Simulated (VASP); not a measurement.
Here is a VASP 6.6.1 calculation.

Contents of INCAR:

```
SYSTEM = MoS2
PREC     = Accurate       ! precision mode
ENCUT    = 400            ! plane-wave cutoff, eV
EDIFF    = 1E-6           ! SCF threshold, eV
ISMEAR   = 0              ! smearing method
SIGMA    = 0.04           ! smearing width, eV
LREAL    = .FALSE.        ! projectors in reciprocal space
LASPH    = .TRUE.         ! aspherical terms in the spheres
NELM     = 120            ! most SCF steps
ALGO     = Normal         ! electronic algorithm
ISIF     = 2              ! what is computed and relaxed
LWAVE    = .FALSE.        ! write WAVECAR
LCHARG   = .TRUE.         ! write CHGCAR
LDIPOL   = .TRUE.       
IDIPOL   = 3            
DIPOL    = 0.5 0.5 0.641
GGA      = PS             ! functional
IVDW     = 12             ! dispersion correction
LELF     = .TRUE.         ! ELF
LVHAR    = .TRUE.       
LVACPOTAV= .TRUE.       
NBANDS   = 20             ! bands
GGA_COMPAT= .FALSE.      
NELMDL   = -8
```

File KPOINTS:

```
regular mesh
0
G
  12 12 1
  0 0 0
```

Contents of POSCAR:

```
MoS2
1.0
    3.1167675956      0.0000000000      0.0000000000
   -1.5583837978      2.6991999155      0.0000000000
    0.0000000000      0.0000000000     25.0818443096
S Mo
2 1
Direct
    0.6666666667      0.3333333333      0.5779655877
    0.6666666667      0.3333333333      0.7034850475
    0.3333333333      0.6666666667      0.6411235450
```

Potentials or basis: VASP PAW PBE potentials, release 64 (S, Mo_sv).

Run with:

```bash
$ cat potpaw_PBE.64/S/POTCAR potpaw_PBE.64/Mo_sv/POTCAR > POTCAR
$ mpirun -np 1 vasp_std > vasp.out
```

**Question.** Estimate the largest force.

**Answer.** 0.348 eV/Å.

**Question.** Predict the band gap on the k mesh.

**Answer.** 1.88 eV, indirect (least direct gap 1.92 eV).

Forces in eV/Å, atoms in the order of the input:
```
S    0.000  0.000  0.348
S    0.000  0.000 -0.034
Mo   0.000  0.000 -0.314
```

Caveat: the PAW data sets were made with another functional, which shifts forces and pressure a little.

The PBEsol+D3(BJ) single point behind this (3 atoms in its input) needed 1.7 min on one MPI rank of AMD EPYC 7R43 (Zen 3). The host was shared, so the time is rough.
